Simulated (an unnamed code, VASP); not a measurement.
**Ga2O3: VASP beside the unnamed code**

```
Ga O
1.0
     6.44539   -1.59572    0.01149
     6.44539    1.59572    0.01149
    -1.45182    0.00000    5.70769
Ga O
4 6
Direct
  0.08991 0.08991 0.79472
  0.91009 0.91009 0.20528
  0.65850 0.65850 0.31420
  0.34150 0.34150 0.68580
  0.16349 0.16349 0.10921
  0.83651 0.83651 0.89079
  0.17370 0.17370 0.56436
  0.82630 0.82630 0.43564
  0.49602 0.49602 0.25668
  0.50398 0.50398 0.74332
```

Change from the starting cell: strain +0.0350 x Voigt [1, 1, 0, 0, 0, 0], atoms carried along.

Alike in both runs: task single point; functional PBE; k mesh 10 × 10 × 6; occupations gaussian, width 0.05 eV; no spin polarisation.

```csv
,VASP,unnamed code
version,VASP 6.6.1,unnamed code
potentials or method,"VASP PAW PBE potentials, release 64 (Ga_d, O)","scalar-relativistic, plane waves, PAW"
plane-wave cutoff (eV),520,420
valence electrons in the cell,88,88
```

```csv
,VASP,unnamed code,unnamed code less VASP
gap on the k mesh at the Fermi level (eV),1.23,1.25,+0.016
least direct gap on the mesh (eV),1.24,1.25,+0.015
pressure (GPa),-10.0,-10.5,-0.59
"traceless stress, the component that is largest in VASP (GPa)",6.03,6.08,+0.059
rms of the force components (eV/Å),0.209,0.214,+0.0052
```

Atom by atom the forces differ by 0.008 eV/Å (rms over components). The functional is the same, so the differences come from potentials, cutoffs and numerics.

Run times:

- unnamed code: 30 s of wall time on 2 threads of an Arm Neoverse V2, started by `dft run input.yaml --threads 2 --pin off --max-ram 5120MiB --backend cpu --events-out ev --progress --plain --runs-dir out`.

Each run was timed once on a shared host, so it is rough. A run may also have computed things that aren't shown. The unnamed code was a development build. These times show the scale of the cost.
